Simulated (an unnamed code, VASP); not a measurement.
**Two plane-wave programs on MnPt2**

INCAR

```
PREC = Accurate ; ENCUT = 520
EDIFF = 1E-6 ; ISMEAR = 0
SIGMA = 0.1 ; LREAL = F
LASPH = T ; NELM = 150
ALGO = Normal ; ISIF = 2
LWAVE = F ; LCHARG = F
ISPIN = 2 ; MAGMOM = 4 1 -1
LORBIT = 11 ; LMAXMIX = 4
GGA = PS ; NBANDS = 28
```

KPOINTS

```
regular mesh
0
Gamma
  18 18 8
```

File POSCAR:

```
MnPt2
1.0
    2.8584044518      0.0000000000      0.0000000000
   -1.4292022259      2.4754508696      0.0000000000
    0.0000000000      0.0000000000      6.5325040000
Mn Pt
1 2
Direct
    0.0000000000      0.0000000000      0.0000000000
    0.3333333333      0.6666666667      0.6837940000
    0.6666666667      0.3333333333      0.3162060000
```

Input for the unnamed code:

```yaml
crystal:
  lattice:
    - [2.8584044518, 0.0, 0.0]
    - [-1.4292022259, 2.4754508696, 0.0]
    - [0.0, 0.0, 6.532504]
  atoms:
    - { symbol: Mn, position: [0.0, 0.0, 0.0], spin: 4.0 }
    - { symbol: Pt, position: [0.3333333333, 0.6666666667, 0.683794], spin: 1.0 }
    - { symbol: Pt, position: [0.6666666667, 0.3333333333, 0.316206], spin: -1.0 }
basis:
  ecutwfc: 420
kpoints:
  mp_grid: { grid: [18, 18, 8] }
hamiltonian:
  xc: pbesol
scf:
  occupations: { method: gaussian, width: 0.1 }
  lower_state_search: "off"
output:
  forces: true
  stress: true
  eigenvalues: true
  populations: true
magnetization:
  spin_polarized: true
```

Alike in both runs: task single point; functional PBEsol; k mesh 18 × 18 × 8; occupations gaussian, width 0.1 eV; collinear spin.

```csv
,VASP,unnamed code
version,VASP 6.6.1,unnamed code
potentials or method,"VASP PAW PBE potentials, release 64 (Mn_pv, Pt)","scalar-relativistic, plane waves, PAW"
plane-wave cutoff (eV),520,420
valence electrons in the cell,33,51
```

VASP gave:

- gap on the k mesh at the Fermi level (eV): none
- pressure (GPa): -9.2
- traceless stress, the component that is largest in VASP (GPa): 1.18
- rms of the force components (eV/Å): 0.015
- net moment per atom (μB): 1.51
- size of the moment on the site where the two differ most (μB): 3.74

What did the unnamed code give for the same quantities?

gap on the k mesh at the Fermi level (eV): none; pressure (GPa): -9.1; traceless stress, the component that is largest in VASP (GPa): 1.06; rms of the force components (eV/Å): 0.009; net moment per atom (μB): 1.50; size of the moment on the site where the two differ most (μB): 3.72.

VASP's potentials were made for PBE, not for PBEsol. Site moments also hang on the region over which each program counts them. Atom by atom the forces differ by 0.006 eV/Å (rms over components). A gap of «none» marks a metal or a gap that the smearing closes. VASP's potentials hold 33 valence electrons a cell and the unnamed code's 51, so a difference there can come from the potentials and not from the codes.

Neither program's run includes spin-orbit coupling.

How long it took:

|  | unnamed code | VASP |
| --- | --- | --- |
| wall time | 6.0 min | not given |
| run on | 1 thread | 1 core |
| processor | AMD EPYC (Zen 3) | virtual AMD Turin |
| launch command | `dft run input.yaml --threads 1 --pin off --max-ram 2560MiB --backend cpu --events-out ev --progress --plain --runs-dir out` | `mpirun -np 1 vasp_std > vasp.out` |

Each time is that of a single run on a shared host, so it is rough. A run may also have computed things that aren't shown. The unnamed code was a development build. These times show the scale of the cost.
